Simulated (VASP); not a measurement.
Write the native input for VASP 6.6.1 that does the following.

| Property | Result |
| --- | --- |
| Task | single point |
| Functional | PBE |
| Potentials or basis | VASP PAW PBE potentials, release 64 (Ra_sv, I) |
| Cutoff | 520 eV |
| k mesh | 8 × 8 × 8 |
| Occupations | gaussian, width 0.05 eV |
| Spin | no spin polarisation |
| Dipole correction | no |
| Further INCAR settings | ALGO = Normal; EDIFF = 1e-06; NBANDS = 19 |

The structure of RaI2 lies in POSCAR:

```
RaI2
1.0
    0.0000000000      4.5275917511      4.5275917511
    4.5275917511      0.0000000000      4.5275917511
    4.5275917511      4.5275917511      0.0000000000
Ra I
1 2
Direct
    0.0000000000      0.0000000000      0.0000000000
    0.2500000000      0.2500000000      0.2500000000
    0.7500000000      0.7500000000      0.7500000000
```

The input as run:

INCAR

```
SYSTEM = RaI2
ALGO = Normal ; EDIFF = 1E-6
ENCUT = 520 ; GGA = PE
ISIF = 2 ; ISMEAR = 0
LASPH = .True. ; LCHARG = .False.
LREAL = .False. ; LWAVE = .False.
NBANDS = 19 ; NELM = 100
PREC = Accurate ; SIGMA = 0.05
```

KPOINTS

```
k-points
0
Gamma
  8 8 8
  0 0 0
```

Potentials or basis: VASP PAW PBE potentials, release 64 (Ra_sv, I).

Run with:

```bash
$ cat potpaw_PBE.64/Ra_sv/POTCAR potpaw_PBE.64/I/POTCAR > POTCAR
$ mpirun -np 1 vasp_std > vasp.out
```

Results of the run:

```json
{
 "Pressure": "-2.1 GPa",
 "Band gap on the k mesh": "3.14 eV (least direct gap 3.33 eV)"
}
```

Caveat: spin-orbit coupling is left out, which moves the levels of the heavy elements.

It took 100 s on 1 thread of Intel(R) Xeon(R) Platinum 8488C (Sapphire Rapids), with other jobs on the host, peak memory 0.39 GiB.
